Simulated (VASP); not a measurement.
Set up this calculation in VASP 6.6.1, as the native input.

* Task: single point
* Functional: PBE
* Potentials or basis: VASP PAW PBE potentials, release 64 (Ge_d, Cl)
* Cutoff: 520 eV
* k mesh: 6 × 6 × 1
* Occupations: gaussian, width 0.1 eV
* Spin: no spin polarisation
* Dipole correction: no
* Further INCAR settings: ALGO = Normal; EDIFF = 1e-07; NBANDS = 34

The structure of GeCl5 lies in POSCAR:

```
GeCl5
1.0
    3.7298734490      0.0000000029      0.0000000000
   -1.8649367270      3.2301651582      0.0000000000
    0.0000000000      0.0000000000     13.8382315598
Ge Cl
1 5
Direct
    0.0000000000      0.0000000000      0.0000000000
    0.6666666667      0.3333333333      0.1197252068
    0.0000000000      0.0000000000      0.3680279538
    0.6666666667      0.3333333333      0.5000000000
    0.0000000000      0.0000000000      0.6319720462
    0.6666666667      0.3333333333      0.8802747932
```

The cell was generated, and may not be a known phase.

One way to write it, as run:

INCAR

```
SYSTEM = GeCl5
PREC = Accurate
ENCUT = 520
EDIFF = 1E-7
ISMEAR = 0
SIGMA = 0.1
LREAL = .FALSE.
LASPH = .TRUE.
NELM = 80
ALGO = Normal
ISIF = 2
LWAVE = .FALSE.
LCHARG = .FALSE.
GGA = PE
NBANDS = 34
```

KPOINTS

```
Automatic mesh
0
G
  6 6 1
  0 0 0
```

Potentials or basis: VASP PAW PBE potentials, release 64 (Ge_d, Cl).

Command:

```bash
$ cat potpaw_PBE.64/Ge_d/POTCAR potpaw_PBE.64/Cl/POTCAR > POTCAR
$ mpirun -np 1 vasp_std > vasp.out
```

It gave:

```
Pressure               : 0.0 GPa
Largest force          : 0.015 eV/Å
Band gap on the k mesh : zero (an odd number of electrons rules out a gap without spin polarisation)
```

Caveat: the k points lie up to 0.45 Å⁻¹ apart, too coarse for converged energies and pressures of a metal; this functional lacks dispersion, which binds layers or chains, so the pressure and a relaxed spacing across them are unreliable; an odd number of electrons without spin polarisation forces a metal; a magnetic or distorted state may lie lower.

Wall time 38 s on 1 thread of Intel(R) Xeon(R) 6975P-C (Granite Rapids), on a shared host, peak memory 0.27 GiB.
